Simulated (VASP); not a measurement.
# SiC (Cc) in VASP: single point with r2SCAN

Aim: the single point of SiC with r2SCAN.

Program: VASP 6.6.1. These are calculated values, not measurements. Logs are shortened: lines on timing, memory, paths and dates and some standing lists are left out, and cuts for length are marked.

## (1) The cell of the first run

The typed cell holds 8 atoms: a = 3.094 Å, b = 3.094 Å, c = 10.129 Å, α = 90.00°, β = 90.00°, γ = 120.00°.

## (2) Single point, r2SCAN

Input file POSCAR:

```
SiC
1.0
    3.0939615157      0.0000000296      0.0000000000
   -1.5469807807      2.6794492546      0.0000000000
    0.0000000000      0.0000000000     10.1287833600
Si C
4 4
Direct
    0.6691120062      0.3314694782      0.9375825938
    0.3314694782      0.6691120062      0.4375825938
    0.0019461712      0.9972942848      0.6875852558
    0.9972942848      0.0019461712      0.1875852558
    0.6703048487      0.3291224066      0.7501249659
    0.3291224066      0.6703048487      0.2501249659
    0.0011002125      0.9996505918      0.0007061845
    0.9996505918      0.0011002125      0.5007061845
```

Input file INCAR.step1:

```
PREC = Accurate ; ENCUT = 660
ISMEAR = -1 ; SIGMA = 0.01
LREAL = False ; LASPH = True
NELM = 120 ; NBANDS = 26
GGA = PE ; ALGO = Normal
EDIFF = 1E-5 ; LWAVE = True
LCHARG = False ; GGA_COMPAT = False
```

Input file INCAR.step2:

```
PREC = Accurate ; ENCUT = 660
EDIFF = 1E-6 ; ISMEAR = -1
SIGMA = 0.01 ; LREAL = False
LASPH = True ; NELM = 120
ALGO = Normal ; ISIF = 2
LWAVE = False ; LCHARG = False
METAGGA = R2SCAN ; LMIXTAU = True
NBANDS = 26 ; ISTART = 1
GGA_COMPAT = False
```

Input file KPOINTS:

```
Automatic mesh
0
Gamma
  2 2 1
  0.25 0.25 0.25
```

Potentials or basis: VASP PAW PBE potentials, release 64 (Si, C).

Launch:

```console
cat potpaw_PBE.64/Si/POTCAR potpaw_PBE.64/C/POTCAR > POTCAR
cp INCAR.step1 INCAR
mpirun -np 1 vasp_std > vasp.out
cp INCAR.step2 INCAR
mpirun -np 1 vasp_std > vasp.out
```

OUTCAR:

```text
PREC = Accurate
   ENCUT = 660
   EDIFF = 1E-6
   ISMEAR = -1
   LREAL = False
   LASPH = True
   NELM = 120
   ISIF = 2
   METAGGA = R2SCAN
   ISTART = 1

 ion  position               nearest neighbor table
   1  0.669  0.331  0.938-   7 1.89   5 1.90   7 1.90   7 1.90   4 3.09   3 3.10   3 3.10   3 3.10
                             4 3.10   4 3.11
   2  0.331  0.669  0.438-   8 1.89   6 1.90   8 1.90   8 1.90   3 3.09   4 3.10   4 3.10   4 3.10
                             3 3.10   3 3.11
   3  0.002  0.997  0.688-   5 1.89   8 1.89   5 1.90   5 1.90   2 3.09   1 3.10   1 3.10   1 3.10
                             2 3.10   2 3.11
   4  0.997  0.002  0.188-   6 1.89   7 1.89   6 1.90   6 1.90   1 3.09   2 3.10   2 3.10   2 3.10
                             1 3.10   1 3.11
   5  0.670  0.329  0.750-   3 1.89   1 1.90   3 1.90   3 1.90
   6  0.329  0.670  0.250-   4 1.89   2 1.90   4 1.90   4 1.90
   7  0.001  1.000  0.001-   1 1.89   4 1.89   1 1.90   1 1.90
   8  1.000  0.001  0.501-   2 1.89   3 1.89   2 1.90   2 1.90

  LATTYP: Found a hexagonal cell.
 ALAT       =     3.0939615157
 C/A-ratio  =     3.2737263565

  Lattice vectors:

 A1 = (   3.0939615157,   0.0000000296,   0.0000000000)
 A2 = (  -1.5469807807,   2.6794492546,   0.0000000000)
 A3 = (   0.0000000000,   0.0000000000,  10.1287833600)

Analysis of symmetry for initial positions (statically):
=====================================================================
 Subroutine PRICEL returns:
 Original cell was already a primitive cell.

 Routine SETGRP: Setting up the symmetry group for a
 hexagonal supercell.

 Subroutine GETGRP returns: Found  2 space group operations
 (whereof  1 operations were pure point group operations)
 out of a pool of 24 trial point group operations.

The static configuration has the point symmetry C_1 .
 The point group associated with its full space group is C_1h.

Analysis of symmetry for dynamics (positions and initial velocities):
=====================================================================
 Subroutine PRICEL returns:
 Original cell was already a primitive cell.

 Routine SETGRP: Setting up the symmetry group for a
 hexagonal supercell.

 Subroutine GETGRP returns: Found  2 space group operations
 (whereof  1 operations were pure point group operations)
 out of a pool of 24 trial point group operations.

The dynamic configuration has the point symmetry C_1 .
 The point group associated with its full space group is C_1h.

 Subroutine INISYM returns: Found  2 space group operations
 (whereof  1 operations are pure point group operations),
 and found     1 'primitive' translations

----------------------------------------------------------------------------------------

                                     Primitive cell

  volume of cell :      83.9688

  direct lattice vectors                    reciprocal lattice vectors
     3.093961516  0.000000030  0.000000000     0.323210224  0.186605514  0.000000000
    -1.546980781  2.679449255  0.000000000    -0.000000004  0.373211022  0.000000000
     0.000000000  0.000000000 10.128783360     0.000000000  0.000000000  0.098728541

  length of vectors
     3.093961516  3.093961513 10.128783360     0.373211022  0.373211022  0.098728541

  position of ions in fractional coordinates (direct lattice)
     0.669112006  0.331469478  0.937582594
     0.331469478  0.669112006  0.437582594
     0.001946171  0.997294285  0.687585256
     0.997294285  0.001946171  0.187585256
     0.670304849  0.329122407  0.750124966
     0.329122407  0.670304849  0.250124966
     0.001100212  0.999650592  0.000706184
     0.999650592  0.001100212  0.500706184

  ion indices of the primitive-cell ions
   primitive index   ion index
                 1           1
                 2           2
                 3           3
                 4           4
                 5           5
                 6           6
                 7           7
                 8           8

----------------------------------------------------------------------------------------

 KPOINTS: Automatic mesh

Automatic generation of k-mesh.
 Grid dimensions read from file:
 generate k-points for:    2    2    1

 Generating k-lattice:

  Cartesian coordinates                     Fractional coordinates (reciprocal lattice)
     0.161605112  0.093302757  0.000000000     0.500000000  0.000000000  0.000000000
    -0.000000002  0.186605511  0.000000000     0.000000000  0.500000000  0.000000000
     0.000000000  0.000000000  0.098728541     0.000000000  0.000000000  1.000000000

  Length of vectors
     0.186605511  0.186605511  0.098728541

  Shift w.r.t. Gamma in fractional coordinates (k-lattice)
     0.250000000  0.250000000  0.250000000

 Subroutine IBZKPT returns following result:
 ===========================================

 Found     14 irreducible k-points:

 Following reciprocal coordinates:
            Coordinates               Weight
  0.125000  0.125000  0.250000      2.000000
 -0.125000  0.250000  0.250000      4.000000
 -0.250000  0.125000  0.250000      4.000000
 -0.125000 -0.125000  0.250000      2.000000
 -0.375000  0.125000  0.250000      4.000000
 -0.125000 -0.250000  0.250000      4.000000
  0.250000 -0.375000  0.250000      4.000000
  0.375000 -0.125000  0.250000      4.000000
  0.125000  0.250000  0.250000      4.000000
 -0.250000  0.375000  0.250000      4.000000
 -0.375000 -0.375000  0.250000      2.000000
  0.375000  0.250000  0.250000      4.000000
 -0.250000 -0.375000  0.250000      4.000000
  0.375000  0.375000  0.250000      2.000000
   k-points           NKPTS =     14   k-points in BZ     NKDIM =     14   number of bands    NBANDS=     26
   number of dos      NEDOS =    301   number of ions     NIONS =      8
   total plane-waves  NPLWV =  70560
   dimension x,y,z NGX =    28 NGY =   28 NGZ =   90
   dimension x,y,z NGXF=    56 NGYF=   56 NGZF=  180
   ions per type =               4   4
   NGX,Y,Z   is equivalent  to a cutoff of  15.05, 15.05, 14.77 a.u.
   NGXF,Y,Z  is equivalent  to a cutoff of  30.09, 30.09, 29.54 a.u.
 SYSTEM =  unknown system
   PREC   = accura    normal or accurate (medium, high low for compatibility)
   ISTART =      1    job   : 0-new  1-cont  2-samecut
   ICHARG =      0    charge: 1-file 2-atom 10-const
   ISPIN  =      1    spin polarized calculation?
   LNONCOLLINEAR =      F non collinear calculations
   LSORBIT =      F    spin-orbit coupling
   LASPH  =      T    aspherical Exc in radial PAW
   ENCUT  =  660.0 eV  48.51 Ry    6.96 a.u.   6.48  6.48 21.22*2*pi/ulx,y,z
   NELM   =    120;   NELMIN=  2; NELMDL=  0     # of ELM steps
   EDIFF  = 0.1E-05   stopping-criterion for ELM
   LREAL  =      F    real-space projection
   EDIFFG = 0.1E-04   stopping-criterion for IOM
   NSW    =      0    number of steps for IOM
   IBRION =     -1    ionic relax: 0-MD 1-quasi-New 2-CG
   NFREE  =      0    steps in history (QN), initial steepest desc. (CG)
   ISIF   =      2    stress and relaxation
   ISYM   =      2    0-nonsym 1-usesym 2-fastsym
   POTIM  = 0.5000    time-step for ionic-motion
   TEBEG  =    0.0;   TEEND  =   0.0 temperature during run
   PSTRESS=    0.0 pullay stress
   NELECT =      32.0000    total number of electrons
   NUPDOWN=      -1.0000    fix difference up-down
   EMIN   =  10.00;   EMAX   =-10.00  energy-range for DOS
   EFERMI =   0.00;   METHOD = LEGACY
   ISMEAR =    -1;   SIGMA  =   0.01  broadening in eV -4-tet -1-fermi 0-gaus
   EFERMI_NEDOS =   21; number of points for ismear=-14 and -15
   IALGO  =     38    algorithm
   IMIX   =      4    mixing-type and parameters
     AMIX     =   0.40;   BMIX     =  1.00
     AMIX_MAG =   1.60;   BMIX_MAG =  1.00
  volume/ion in A,a.u.               =      10.50        70.83
  Fermi-wavevector in a.u.,A,eV,Ry     =   1.186913  2.242940 19.167379  1.408763
  Thomas-Fermi vector in A             =   2.323076
   LORBIT       =      0    0 simple, 1 ext, 2 COOP (PROOUT), +10 PAW based schemes
   METAGGA = R2SCAN    functional components
   LHFCALC =     F    Hartree Fock is set to
   AEXX    =    0.0000 exact exchange contribution
   IVDW    =     0    specifies the selected vdW correction
   LEPSILON=     F    determine dielectric tensor
   LRPA    =     F    only Hartree local field effects (RPA)
 non-spin polarized calculation
  energy-cutoff  :      660.00
  volume of cell :       83.97
 maximum number of plane-waves:      3259
 NGX is ok and might be reduce to    28

 number of electron      32.0000000 magnetization

 Free energy of the ion-electron system (eV)
  ---------------------------------------------------
  ext. energy  EPLUGINS =         0.00000000
  ---------------------------------------------------
  free energy    TOTEN  =       -78.84956842 eV

  energy without entropy =      -78.84956842  energy(sigma->0) =      -78.84956842

 E-fermi :   7.4989     XC(G=0): -11.8915

 val. band max:        7.1955201258   @ k =  -0.1250  -0.1250   0.2500
 cond. band min:      11.8417607750   @ k =   0.3750   0.2500   0.2500
 fundamental gap:      4.6462406492
 Fermi energy:         7.4989266218

 k-point     1 :       0.1250    0.1250    0.2500
  band No.  band energies     occupation
      1      -7.4073      2.00000
      2      -6.8065      2.00000
      3      -5.6767      2.00000
      4      -4.3690      2.00000
      5       0.1223      2.00000
      6       2.0961      2.00000
[... 18 lines left out ...]
     25      16.4770      0.00000
     26      16.7788      0.00000

 k-point     2 :      -0.1250    0.2500    0.2500
  band No.  band energies     occupation
      1      -7.4058      2.00000
      2      -6.8050      2.00000
      3      -5.6757      2.00000
      4      -4.3690      2.00000
      5       0.1219      2.00000
      6       2.0843      2.00000
[... 18 lines left out ...]
     25      16.4532      0.00000
     26      16.7132      0.00000

 k-point     3 :      -0.2500    0.1250    0.2500
  band No.  band energies     occupation
      1      -7.4058      2.00000
      2      -6.8050      2.00000
      3      -5.6757      2.00000
      4      -4.3691      2.00000
      5       0.1220      2.00000
      6       2.0839      2.00000
[... 18 lines left out ...]
     25      16.4536      0.00000
     26      16.7131      0.00000

 k-point     4 :      -0.1250   -0.1250    0.2500
  band No.  band energies     occupation
      1      -7.4073      2.00000
      2      -6.8065      2.00000
      3      -5.6767      2.00000
      4      -4.3690      2.00000
      5       0.1225      2.00000
      6       2.0953      2.00000
[... 18 lines left out ...]
     25      16.4778      0.00000
     26      16.7794      0.00000
[... 206 lines left out ...]
      1      -4.1826      2.00000
      2      -3.9320      2.00000
      3      -3.5982      2.00000
      4      -3.3975      2.00000
      5      -0.0918      2.00000
      6       0.1280      2.00000
[... 18 lines left out ...]
     25      17.7146      0.00000
     26      18.3891      0.00000

 k-point    13 :      -0.2500   -0.3750    0.2500
  band No.  band energies     occupation
      1      -4.1826      2.00000
      2      -3.9320      2.00000
      3      -3.5982      2.00000
      4      -3.3975      2.00000
      5      -0.0920      2.00000
      6       0.1279      2.00000
[... 18 lines left out ...]
     25      17.7125      0.00000
     26      18.3979      0.00000

 k-point    14 :       0.3750    0.3750    0.2500
  band No.  band energies     occupation
      1      -4.1454      2.00000
      2      -3.9145      2.00000
      3      -3.6115      2.00000
      4      -3.4363      2.00000
      5      -0.0824      2.00000
      6       0.1009      2.00000
[... 18 lines left out ...]
     25      17.7417      0.00000
     26      18.4139      0.00000

------------------------ aborting loop because EDIFF is reached ----------------------------------------

  FORCE on cell =-STRESS in cart. coord.  units (eV):
  Direction    XX          YY          ZZ          XY          YZ          ZX
  --------------------------------------------------------------------------------------
  -------------------------------------------------------------------------------------
  Total       -3.5140892     -3.8460962     -0.5458419     -0.2875265     -0.0039410     -0.0022753
  in kB      -67.0510573    -73.3859627    -10.4150114     -5.4861889     -0.0751970     -0.0434149
  external PRESSURE =     -50.2840105 kB  Pullay stress =       0.0000000 kB

 VOLUME and BASIS-vectors are now :
 -----------------------------------------------------------------------------
  energy-cutoff  :      660.00
  volume of cell :       83.97
      direct lattice vectors                 reciprocal lattice vectors
     3.093961516  0.000000030  0.000000000     0.323210224  0.186605514  0.000000000
    -1.546980781  2.679449255  0.000000000    -0.000000004  0.373211022  0.000000000
     0.000000000  0.000000000 10.128783360     0.000000000  0.000000000  0.098728541

 POSITION                                       TOTAL-FORCE (eV/Angst)
 -----------------------------------------------------------------------------------
      1.55743      0.88816      9.49657        -0.095394      0.053769     -0.013802
     -0.00955      1.79285      4.43218         0.094263     -0.055729     -0.013802
     -1.53677      2.67220      6.96440         0.079315     -0.032746     -0.024685
      3.08258      0.00521      1.90001        -0.068016      0.052316     -0.024685
      1.56475      0.88187      7.59785        -0.153615      0.088803      0.013817
     -0.01866      1.79605      2.53346         0.153713     -0.088633      0.013817
     -1.54304      2.67851      0.00715         0.061491     -0.047356      0.024669
      3.09118      0.00295      5.07154        -0.071757      0.029575      0.024669
 -----------------------------------------------------------------------------------
    total drift:                                0.000001      0.000002     -0.000858

  FREE ENERGIE OF THE ION-ELECTRON SYSTEM (eV)
  ---------------------------------------------------
  free  energy   TOTEN  =       -78.8495684241 eV

  energy  without entropy=      -78.8495684241  energy(sigma->0) =      -78.84956842
```

Run time: 3.4 min. Hardware: 1 thread of Intel Xeon 8481C, shared host; peak memory 0.28 GiB.

What came out:

```yaml
Free_energy: -78.8496 eV
Pressure: -5.0 GPa
Largest_force: 0.178 eV/Å
Band_gap_on_the_k_mesh: 4.65 eV (least direct gap 5.68 eV)
```

Forces in eV/Å, atoms in the order of the input:
```
Si  -0.095  0.054 -0.014
Si   0.094 -0.056 -0.014
Si   0.079 -0.033 -0.025
Si  -0.068  0.052 -0.025
C   -0.154  0.089  0.014
C    0.154 -0.089  0.014
C    0.061 -0.047  0.025
C   -0.072  0.030  0.025
```

Stress tensor (GPa, compression positive):
```
-6.71 -0.55  0.00
-0.55 -7.34 -0.01
 0.00 -0.01 -1.04
```

Levels at points of the mesh, in eV from the valence-band top:
```
           k point  band 14  band 15  band 16  band 17  band 18  band 19
(0.12, 0.12, 0.25)    -0.91    -0.34     0.00     6.28     6.64     6.74
```

Caveat: the k points lie up to 0.59 Å⁻¹ apart; the PAW data sets were made with another functional, which shifts forces and pressure a little; a shifted mesh leaves out Γ, where band edges can lie. A k mesh can miss the band edges.
